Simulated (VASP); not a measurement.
Set up this calculation in VASP 6.6.1, as the native input.

```yaml
Task: electric field gradients
Functional: PBE
Potentials_or_basis: VASP PAW PBE potentials, release 64 (Ta_pv, Si)
Cutoff: 400 eV
k_mesh: 11 × 11 × 7
Occupations: fermi-dirac, width 0.05 eV
Spin: no spin polarisation
Dipole_correction: no
Further_INCAR_settings: ALGO = Normal; EDIFF = 1e-08; NBANDS = 38
```

The structure of TaSi2 lies in POSCAR:

```
TaSi2
1.0
    4.7839004637      0.0000000000      0.0000000000
   -2.3919502318      4.1429793307      0.0000000000
    0.0000000000      0.0000000000      6.5700000000
Ta Si
3 6
Direct
    0.5000000000      0.0000000000      0.0000000000
    0.5000000000      0.5000000000      0.6666666667
    0.0000000000      0.5000000000      0.3333333333
    0.1589700000      0.3179400000      0.0000000000
    0.8410300000      0.1589700000      0.6666666667
    0.6820600000      0.8410300000      0.3333333333
    0.8410300000      0.6820600000      0.0000000000
    0.1589700000      0.8410300000      0.6666666667
    0.3179400000      0.1589700000      0.3333333333
```

The input as run:

INCAR

```
PREC = Accurate
ENCUT = 400
EDIFF = 1E-8
ISMEAR = -1
SIGMA = 0.05
LREAL = False
LASPH = True
NELM = 120
ALGO = Normal
ISIF = 2
LWAVE = False
LCHARG = False
GGA = PE
LEFG = True
NBANDS = 38
GGA_COMPAT = False
```

KPOINTS

```
Automatic mesh
0
Gamma
  11 11 7
```

Potentials or basis: VASP PAW PBE potentials, release 64 (Ta_pv, Si).

Command:

```bash
$ cat potpaw_PBE.64/Ta_pv/POTCAR potpaw_PBE.64/Si/POTCAR > POTCAR
$ mpirun -np 1 vasp_std > vasp.out
```

It gave:

| Property | Result |
| --- | --- |
| Pressure | 2.6 GPa |
| Band gap on the k mesh | zero (an odd number of electrons rules out a gap without spin polarisation) |
| Largest electric field gradient by atom | Ta +55.6; Si -28.4 V/Å² |

Caveat: without QUAD_EFG the Cq values of the log hold for a quadrupole moment of 1 mb, not for the nuclei; spin-orbit coupling is left out, which moves the levels of the heavy elements; an odd number of electrons without spin polarisation forces a metal; a magnetic or distorted state may lie lower.

It took 5.6 min on 1 thread of Oxide Virtual Turin-like Processor, with other jobs on the host, peak memory 0.28 GiB.
